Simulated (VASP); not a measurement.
The system is SnSe.

```xyz
2
Lattice="0.0000 3.0100 3.0100 3.0100 0.0000 3.0100 3.0100 3.0100 0.0000" Properties=species:S:1:pos:R:3 pbc="T T T"
Sn    0.0000    0.0000    0.0000
Se    3.0100    3.0100    3.0100
```

```yaml
Program: VASP 6.6.1
Task: relaxation of cell and atoms
Functional: LDA
Potentials_or_basis: VASP PAW LDA potentials, release 64 (Sn_d, Se)
Cutoff: 500 eV
k_mesh: 6 × 6 × 6
Occupations: gaussian, width 0.01 eV
Spin: no spin polarisation
```

At the start: pressure -3.6 GPa; volume 27.27 Å³/atom.

**Question.** How do energy, volume and symmetry change on relaxing?

**Answer.** Over 3 steps the energy falls by 21.5 meV/atom and the volume is 25.47 Å³/atom (-6.6 %); space group Fm-3m (No. 225, to 0.1 Å) before and after.

Step by step:
| step | energy change (eV) | largest force (eV/Å) | pressure (GPa) | volume (Å³) |
| --- | --- | --- | --- | --- |
| 1 | 0.0000 | 0.0000 | -3.61 | 54.54 |
| 2 | -0.0383 | 0.0000 | 1.41 | 49.84 |
| 3 | -0.0430 | 0.0000 | 0.00 | 50.94 |

Final structure:
```
Sn Se
1.0
     0.00000    2.94221    2.94221
     2.94221    0.00000    2.94221
     2.94221    2.94221    0.00000
Sn Se
1 1
Cartesian
  0.0000 0.0000 0.0000
  2.9422 2.9422 2.9422
```

Cost: the LDA cell relaxation behind this (2 atoms in its input) took 35 s of wall time on one MPI rank of Intel Xeon 8481C. Command: `mpirun -np 1 vasp_std > vasp.out`. The host was shared with other jobs.
